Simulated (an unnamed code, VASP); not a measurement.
**Lu in VASP and in the unnamed code**

The input INCAR:

```
ALGO     = Normal         # electronic algorithm
EDIFF    = 1E-7           # SCF threshold, eV
ENCUT    = 520            # plane-wave cutoff, eV
GGA      = CA             # functional
ISIF     = 2              # what is computed and relaxed
ISMEAR   = -1             # smearing method
LASPH    = True           # aspherical terms in the spheres
LCHARG   = True           # write CHGCAR
LELF     = True           # ELF
LREAL    = False          # projectors in reciprocal space
LVHAR    = True         
LWAVE    = False          # write WAVECAR
NBANDS   = 18             # bands
NELM     = 100            # most SCF steps
PREC     = Accurate       # precision mode
SIGMA    = 0.1            # smearing width, eV
```

File KPOINTS:

```
k-points
0
Gamma
  14 14 14
```

POSCAR

```
Lu
1.0
   -1.4857850056      1.4857850056      1.4857850056
    1.4857850056     -1.4857850056      1.4857850056
    1.4857850056      1.4857850056     -1.4857850056
Lu
1
Direct
    0.0000000000      0.0000000000      0.0000000000
```

Input for the unnamed code:

```yaml
crystal:
  lattice:
    - [-1.4857850056, 1.4857850056, 1.4857850056]
    - [1.4857850056, -1.4857850056, 1.4857850056]
    - [1.4857850056, 1.4857850056, -1.4857850056]
  atoms:
    - { symbol: Lu, position: [0.0, 0.0, 0.0] }
kpoints:
  mp_grid: { grid: [14, 14, 14] }
scf:
  occupations: { method: fermi_dirac, width: 0.1 }
hamiltonian:
  xc: lda
  pseudopotentials: { kind: all_electron, datasets: crystal }
output:
  forces: true
  stress: true
  eigenvalues: true
```

Change from the starting cell: volume scaled by 0.5, crystal datasets.

Alike in both runs: task single point; functional LDA; k mesh 14 × 14 × 14; occupations fermi-dirac, width 0.1 eV; no spin polarisation.

|  | VASP | unnamed code |
| --- | --- | --- |
| version | VASP 6.6.1 | unnamed code |
| potentials or method | VASP PAW PBE potentials, release 64 (Lu), cutoff 520 eV | all-electron PAW with datasets made for the crystal, scalar-relativistic |

The unnamed code gave:

```
pressure (GPa) : 114.1
```

Task: Which values does VASP return?

Result: Pressure (GPa): 117.9.

VASP's potentials were made for PBE, not for LDA. LDA's correlation is that of Perdew and Zunger in VASP and of Perdew and Wang (1992) in the unnamed code. Both programs put the cell under a high pressure, so it lies far from rest at this level. The unnamed code ran all-electron here, and VASP with PAW potentials.

Spin-orbit coupling is off throughout. Noted on VASP's run: the cell as given lies far from equilibrium.

Cost of the runs:

|  | VASP | unnamed code |
| --- | --- | --- |
| wall time | not given | 7.3 s |
| run on | 1 core | 1 thread |
| processor | AMD EPYC 7R43 (Zen 3) | Arm Neoverse V2 |
| launch command | `mpirun -np 1 vasp_std > vasp.out` | `dft run input.yaml --threads 1 --pin off --max-ram 2048MiB --backend cpu --events-out ev --progress --plain --runs-dir out` |

Each run was timed once on a host shared with other jobs, which can slow it. A run may also have computed things that aren't shown. The unnamed code was a development build. These times show the scale of the cost.
